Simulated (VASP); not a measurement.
# CO2 (I-42d) in VASP: notebook, part 2 of 2

VASP 6.6.1. Earlier steps stand in the parts before.

## 4. Single point, PBEsol

This run uses another cell than the first one, of 7.84 Å³/atom.

INCAR

```
PREC = Accurate
ENCUT = 600
EDIFF = 1E-6
ISMEAR = 0
SIGMA = 0.02
LREAL = False
LASPH = True
NELM = 120
ALGO = Normal
ISIF = 2
LWAVE = False
LCHARG = False
GGA = PS
NBANDS = 25
GGA_COMPAT = False
```

KPOINTS

```
Automatic mesh
0
Gamma
  8 8 8
```

POSCAR

```
CO2
1.0
   -1.9747270000      1.9747270000      3.0140580000
    1.9747270000     -1.9747270000      3.0140580000
    1.9747270000      1.9747270000     -3.0140580000
C O
2 4
Direct
    0.7500000000      0.2500000000      0.5000000000
    0.0000000000      0.0000000000      0.0000000000
    0.7097980000      0.1250000000      0.0847980000
    0.0402020000      0.6250000000      0.9152020000
    0.3750000000      0.2902020000      0.4152020000
    0.8750000000      0.9597980000      0.5847980000
```

Potentials or basis: VASP PAW PBE potentials, release 64 (C, O).

The run is started by

```bash
> cat potpaw_PBE.64/C/POTCAR potpaw_PBE.64/O/POTCAR > POTCAR
> mpirun -np 1 vasp_std > vasp.out
```

OUTCAR:

```text
PREC = Accurate
   ENCUT = 600
   EDIFF = 1E-6
   ISMEAR = 0
   LREAL = False
   LASPH = True
   NELM = 120
   ISIF = 2
   GGA = PS

 ion  position               nearest neighbor table
   1  0.750  0.250  0.500-   3 1.40   4 1.40   6 1.40   5 1.40
   2  0.000  0.000  0.000-   3 1.40   5 1.40   6 1.40   4 1.40
   3  0.710  0.125  0.085-   1 1.40   2 1.40
   4  0.040  0.625  0.915-   1 1.40   2 1.40
   5  0.375  0.290  0.415-   2 1.40   1 1.40
   6  0.875  0.960  0.585-   1 1.40   2 1.40

  LATTYP: Found a body centered tetragonal cell.
 ALAT       =     3.9494540000
 C/A-ratio  =     1.5263162959

  Lattice vectors:

 A1 = (  -1.9747270000,   1.9747270000,   3.0140580000)
 A2 = (   1.9747270000,  -1.9747270000,   3.0140580000)
 A3 = (   1.9747270000,   1.9747270000,  -3.0140580000)

Analysis of symmetry for initial positions (statically):
=====================================================================
 Subroutine PRICEL returns:
 Original cell was already a primitive cell.

 Routine SETGRP: Setting up the symmetry group for a
 body centered tetragonal supercell.

 Subroutine GETGRP returns: Found  8 space group operations
 (whereof  4 operations were pure point group operations)
 out of a pool of 16 trial point group operations.

The static configuration has the point symmetry S_4 .
 The point group associated with its full space group is D_2d.

Analysis of symmetry for dynamics (positions and initial velocities):
=====================================================================
 Subroutine PRICEL returns:
 Original cell was already a primitive cell.

 Routine SETGRP: Setting up the symmetry group for a
 body centered tetragonal supercell.

 Subroutine GETGRP returns: Found  8 space group operations
 (whereof  4 operations were pure point group operations)
[... 131 lines left out ...]
     AMIX_MAG =   1.60;   BMIX_MAG =  1.00
  volume/ion in A,a.u.               =       7.84        52.88
  Fermi-wavevector in a.u.,A,eV,Ry     =   1.440068  2.721333 28.215694  2.073795
  Thomas-Fermi vector in A             =   2.558853
   LORBIT       =      0    0 simple, 1 ext, 2 COOP (PROOUT), +10 PAW based schemes
   GGA     = PS    functional components
   LHFCALC =     F    Hartree Fock is set to
   AEXX    =    0.0000 exact exchange contribution
   IVDW    =     0    specifies the selected vdW correction
   LEPSILON=     F    determine dielectric tensor
   LRPA    =     F    only Hartree local field effects (RPA)
 non-spin polarized calculation
 Gauss-broadening in eV      SIGMA  =   0.02
  energy-cutoff  :      600.00
  volume of cell :       47.01
 maximum number of plane-waves:      1588
 NGX is ok and might be reduce to    36

 number of electron      31.9999994 magnetization

 Free energy of the ion-electron system (eV)
  ---------------------------------------------------
  ext. energy  EPLUGINS =         0.00000000
  ---------------------------------------------------
  free energy    TOTEN  =       -46.11544754 eV

  energy without entropy =      -46.11544754  energy(sigma->0) =      -46.11544754

 E-fermi :   2.1611     XC(G=0): -11.3352

 val. band max:        2.0694954675   @ k =   0.5000  -0.0000   0.0000
 cond. band min:       9.5971787118   @ k =   0.0000   0.0000   0.0000
 fundamental gap:      7.5276832443
 Fermi energy:         2.1611148447

 k-point     1 :       0.0000    0.0000    0.0000
  band No.  band energies     occupation
      1     -21.8699      2.00000
      2     -16.7673      2.00000
      3     -16.7673      2.00000
      4     -16.1526      2.00000
      5     -12.5043      2.00000
      6      -7.5875      2.00000
[... 661 lines left out ...]
     24      16.2099      0.00000
     25      17.0144      0.00000

 [... further k-points ...]

------------------------ aborting loop because EDIFF is reached ----------------------------------------

  FORCE on cell =-STRESS in cart. coord.  units (eV):
  Direction    XX          YY          ZZ          XY          YZ          ZX
  --------------------------------------------------------------------------------------
  -------------------------------------------------------------------------------------
  Total       -1.4220513     -1.4220513     -1.9151837      0.0000000      0.0000000      0.0000000
  in kB      -48.4618653    -48.4618653    -65.2672469      0.0000000      0.0000000      0.0000000
  external PRESSURE =     -54.0636591 kB  Pullay stress =       0.0000000 kB

 VOLUME and BASIS-vectors are now :
 -----------------------------------------------------------------------------
  energy-cutoff  :      600.00
  volume of cell :       47.01
      direct lattice vectors                 reciprocal lattice vectors
    -1.974727000  1.974727000  3.014058000     0.000000000  0.253199556  0.165889309
     1.974727000 -1.974727000  3.014058000     0.253199556  0.000000000  0.165889309
     1.974727000  1.974727000 -3.014058000     0.253199556  0.253199556  0.000000000

 POSITION                                       TOTAL-FORCE (eV/Angst)
 -----------------------------------------------------------------------------------
     -0.00000      1.97473      1.50703        -0.000000      0.000000     -0.000000
      0.00000      0.00000      0.00000        -0.000000      0.000000     -0.000000
     -0.98736      1.32227      2.26054        -0.000000      0.123056     -0.000000
      2.96209      0.65246     -0.75351        -0.000000     -0.123056      0.000000
      0.65246      0.98736      0.75351        -0.123056      0.000000      0.000000
      1.32227      0.98736      3.76757         0.123056      0.000000     -0.000000
 -----------------------------------------------------------------------------------
    total drift:                                0.000001      0.000001      0.000001

  FREE ENERGIE OF THE ION-ELECTRON SYSTEM (eV)
  ---------------------------------------------------
  free  energy   TOTEN  =       -46.1154475420 eV

  energy  without entropy=      -46.1154475420  energy(sigma->0) =      -46.11544754
```

stdout:

```text
POSCAR found type information on POSCAR C O
 POSCAR found :  2 types and       6 ions
 scaLAPACK will be used
 -----------------------------------------------------------------------------
|                                                                             |
|                                                                             |
|     You enforced a specific xc type in the INCAR file but a different       |
|     I HOPE YOU KNOW WHAT YOU ARE DOING!                                     |
|                                                                             |
 -----------------------------------------------------------------------------

 LDA part: xc-table for (Slater+PW92), standard interpolation
 POSCAR, INCAR and KPOINTS ok, starting setup
 FFT: planning ... GRIDC
 FFT: planning ... GRID_SOFT
 FFT: planning ... GRID
 WAVECAR not read
 entering main loop
```

Wall time 2.2 min (1 thread of Intel Xeon 8481C, shared host); peak memory 0.22 GiB.

Results:

```
Free energy            : -46.1154 eV
Pressure               : -5.4 GPa
Largest force          : 0.123 eV/Å
Band gap on the k mesh : 7.53 eV (least direct gap 8.00 eV)
```

Forces on the atoms (eV/Å):
```
C    0.000  0.000  0.000
C    0.000  0.000  0.000
O    0.000  0.123  0.000
O    0.000 -0.123  0.000
O   -0.123  0.000  0.000
O    0.123  0.000  0.000
```

Stress tensor (GPa, compression positive):
```
-4.85  0.00  0.00
 0.00 -4.85  0.00
 0.00  0.00 -6.53
```

Levels at points of the mesh, in eV from the valence-band top:
| k point | band 14 | band 15 | band 16 | band 17 | band 18 | band 19 |
| --- | --- | --- | --- | --- | --- | --- |
| (0.00, 0.00, 0.00) | -0.88 | -0.88 | -0.48 | 7.53 | 9.01 | 9.11 |
| (0.50, 0.00, 0.00) | -1.37 | -0.41 | 0.00 | 8.08 | 9.35 | 9.52 |
| (0.50, 0.50, 0.00) | -0.64 | -0.50 | -0.50 | 8.74 | 8.74 | 9.80 |
| (0.50, 0.50, 0.50) | -2.85 | 0.00 | 0.00 | 8.72 | 8.72 | 10.55 |

Caveat: the cell stands under tension; the PAW data sets were made with another functional, which shifts forces and pressure a little. A k mesh can miss the band edges.

## 5. Single point, PBEsol

This run uses another cell than the first one, of 7.84 Å³/atom.

INCAR

```
  ALGO = Normal
  EDIFF = 1E-6
  ENCUT = 600
  GGA = PS
  GGA_COMPAT = F
  ISIF = 2
  ISMEAR = 0
  LASPH = T
  LCHARG = F
  LREAL = F
  LWAVE = F
  NBANDS = 25
  NELM = 120
  PREC = Accurate
  SIGMA = 0.02
```

KPOINTS

```
k-points
0
Gamma
  8 8 8
```

POSCAR

```
CO2
1.0
   -1.9747270000      1.9747270000      3.0140580000
    1.9747270000     -1.9747270000      3.0140580000
    1.9747270000      1.9747270000     -3.0140580000
C O
2 4
Direct
    0.7500000000      0.2500000000      0.5000000000
    0.0000000000      0.0000000000      0.0000000000
    0.7121676574      0.1250000000      0.0871676574
    0.0378323426      0.6250000000      0.9128323426
    0.3750000000      0.2878323426      0.4128323426
    0.8750000000      0.9621676574      0.5871676574
```

The run is started by

```bash
> cat potpaw_PBE.64/C/POTCAR potpaw_PBE.64/O/POTCAR > POTCAR
> mpirun -np 1 vasp_std > vasp.out
```

Run time: 2 min. Hardware: 1 thread of Intel Xeon 8481C, shared host; peak memory 0.22 GiB.

Results (log left out):

```yaml
Free_energy: -46.1161 eV
Pressure: -3.6 GPa
Largest_force: 0.087 eV/Å
Band_gap_on_the_k_mesh: 7.57 eV (least direct gap 8.05 eV)
```

Forces on the atoms (eV/Å):
```
C    0.000  0.000  0.000
C    0.000  0.000  0.000
O    0.000 -0.087  0.000
O    0.000  0.087  0.000
O    0.087  0.000  0.000
O   -0.087  0.000  0.000
```

Stress tensor (GPa, compression positive):
```
-2.74  0.00  0.00
 0.00 -2.74  0.00
 0.00  0.00 -5.41
```

Levels at points of the mesh, in eV from the valence-band top:
```
           k point  band 12  band 13  band 14  band 15  band 16  band 17  band 18  band 19  band 20  band 21
(0.00, 0.00, 0.00)    -1.14    -1.14    -0.91    -0.91    -0.52     7.57     9.12     9.12     9.12    12.29
(0.50, 0.00, 0.00)    -2.20    -1.74    -1.39    -0.42     0.00     8.10     9.42     9.60    10.22    12.46
(0.50, 0.50, 0.00)    -2.68    -0.67    -0.67    -0.49    -0.49     8.80     8.80     9.88     9.88    11.68
(0.50, 0.50, 0.50)    -3.09    -2.87    -2.87     0.00     0.00     8.80     8.80    10.63    10.63    11.43
```

Caveat: the cell stands under tension; the PAW data sets were made with another functional, which shifts forces and pressure a little.

## 6. The runs side by side

| potentials or basis | cell | cutoff (eV) | gap on the mesh (eV) | pressure (GPa) | largest force (eV/Å) |
| --- | --- | --- | --- | --- | --- |
| VASP PAW PBE potentials, release 64 (C_h, O_h) | a = 3.965 Å, angles 123.5, 123.5, 84.0°, 6 atoms, atomic positions A | 1340 | 7.62 | 16.0 | 0.03 |
| VASP PAW PBE potentials, release 64 (C_h, O_h) | a = 4.061 Å, angles 122.3, 122.3, 86.0°, 6 atoms, atomic positions B | 1340 | 7.63 | 0.0 | 0.03 |
| VASP PAW PBE potentials, release 64 (C, O) | a = 4.109 Å, angles 122.6, 122.6, 85.6°, 6 atoms, atomic positions C | 600 | 7.53 | -5.4 | 0.12 |
| VASP PAW PBE potentials, release 64 (C, O) | a = 4.109 Å, angles 122.6, 122.6, 85.6°, 6 atoms, atomic positions D | 600 | 7.57 | -3.6 | 0.09 |

Alike in all rows: task single point; level PBEsol; no spin polarisation; k mesh 8 × 8 × 8; smearing gaussian 0.02 eV.

Caveats: the PAW data sets were made with another functional, which shifts forces and pressure a little; the cell stands under tension (at least some runs); the cell stands under pressure (at least some runs).

Absolute energies hang on the potentials; compare differences alone.
